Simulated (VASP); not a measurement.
Set up this calculation in VASP 6.6.1, as the native input.

```
Task                   : single point
Functional             : PBE
Potentials or basis    : VASP PAW PBE potentials, release 64 (Cd, I)
Cutoff                 : 500 eV
k mesh                 : 5 × 5 × 3
Occupations            : fermi-dirac, width 0.01 eV
Spin                   : no spin polarisation
Dipole correction      : no
Further INCAR settings : ALGO = Normal; EDIFF = 1e-06; NBANDS = 20
```

The structure of CdI2 lies in POSCAR:

```
CdI2
1.0
    4.2998485098      0.0000000000      0.0000000000
   -2.1499242549      3.7237782307      0.0000000000
    0.0000000000      0.0000000000      6.9492603508
Cd I
1 2
Direct
    0.0000000000      0.0000000000      0.0000000000
    0.3333333333      0.6666666667      0.2492000000
    0.6666666667      0.3333333333      0.7508000000
```

One way to write it, as run:

INCAR

```
PREC = Accurate
ENCUT = 500
EDIFF = 1E-6
ISMEAR = -1
SIGMA = 0.01
LREAL = F
LASPH = T
NELM = 120
ALGO = Normal
ISIF = 2
LWAVE = F
LCHARG = F
GGA = PE
NBANDS = 20
GGA_COMPAT = F
```

KPOINTS

```
regular mesh
0
Gamma
  5 5 3
```

Potentials or basis: VASP PAW PBE potentials, release 64 (Cd, I).

The run is started by

```sh
$ cat potpaw_PBE.64/Cd/POTCAR potpaw_PBE.64/I/POTCAR > POTCAR
$ mpirun -np 1 vasp_std > vasp.out
```

Results of the run:

```json
{"Pressure": "0.6 GPa", "Largest force": "0.069 eV/Å", "Band gap on the k mesh": "2.38 eV (least direct gap 2.46 eV)"}
```

Caveat: spin-orbit coupling is left out, which moves the levels of the heavy elements; this functional lacks dispersion, which binds layers or chains, so the pressure and a relaxed spacing across them are unreliable.

Run time: 18 s on 1 thread of AMD EPYC 7R13 Processor (Zen 3), on a shared host, peak memory 0.2 GiB.
